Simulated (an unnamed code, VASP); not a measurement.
CuI in VASP and in the unnamed code

```
Cu I
1.0
     0.04518    3.01203    3.01203
     3.01203    0.04518    3.01203
     3.05721    3.05721    0.00000
Cu I
1 1
Direct
  0.00342 0.00342 0.99658
  0.24658 0.24658 0.25342
```

Change from the starting cell: shear_xy strain +3.0%.

Alike in both runs: task single point; functional r2SCAN; k mesh 8 × 8 × 8; no spin polarisation.

```csv
,VASP,unnamed code
version,VASP 6.6.1,unnamed code
potentials or method,"VASP PAW PBE potentials, release 64 (Cu, I)","plane waves, PAW"
plane-wave cutoff (eV),520,500
occupations,"gaussian, width 0.01 eV",fixed
valence electrons in the cell,18,36
```

VASP gave:

```
gap on the k mesh at the Fermi level (eV)                     : 1.64
pressure (GPa)                                                : -0.1
traceless stress, the component that is largest in VASP (GPa) : -0.70
```

Question: Which values does the unnamed code return?

Answer: gap on the k mesh at the Fermi level (eV): 1.64; pressure (GPa): 0.0; traceless stress, the component that is largest in VASP (GPa): -0.69.

VASP's potentials were made for PBE, not for r2SCAN. VASP's potentials hold 18 valence electrons a cell and the unnamed code's 36, so a difference there can come from the potentials and not from the codes.

Neither program's run includes spin-orbit coupling.

Cost of the runs:

- unnamed code: 37 s of wall time on 2 threads (processor not recorded), started by `dft run input.yaml --threads 2 --pin off --max-ram 2211MiB --backend cpu --events-out ev --progress --plain --runs-dir out`.

Each time is that of a single run on a shared host, so it is rough. A time includes anything else that the run computed. The unnamed code was a development build.
